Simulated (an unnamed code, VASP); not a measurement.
Au in VASP and in the unnamed code

```xyz
2
Lattice="1.4113 -2.5559 0.0000 1.4113 2.5559 0.0000 0.0000 0.0000 4.8932" Properties=species:S:1:pos:R:3 pbc="T T T"
Au    1.4113   -0.8451    1.2233
Au    1.4113    0.8451    3.6699
```

Alike in both runs: task single point; functional PBE; k mesh 8 × 8 × 5; occupations gaussian, width 0.4 eV; no spin polarisation.

|  | VASP | unnamed code |
| --- | --- | --- |
| version | VASP 6.6.1 | unnamed code |
| potentials or method | VASP PAW PBE potentials, release 64 (Au) | scalar-relativistic, plane waves, PAW |
| plane-wave cutoff (eV) | 500 | 420 |
| valence electrons in the cell | 22 | 38 |

|  | VASP | unnamed code | unnamed code less VASP |
| --- | --- | --- | --- |
| gap on the k mesh at the Fermi level (eV) | none | none | - |
| pressure (GPa) | 3.2 | 3.4 | +0.24 |
| traceless stress, the component that is largest in VASP (GPa) | -0.72 | -0.71 | +0.010 |
| rms of the force components (eV/Å) | 0.011 | 0.011 | 0.0000 |

Atom by atom the forces differ by 0.000 eV/Å (rms over components). A gap of «none» marks a metal or a gap that the smearing closes. The functional is the same, so the differences come from potentials, cutoffs and numerics. VASP's potentials hold 22 valence electrons a cell and the unnamed code's 38, so a difference there can come from the potentials and not from the codes.

Spin-orbit coupling is off throughout.
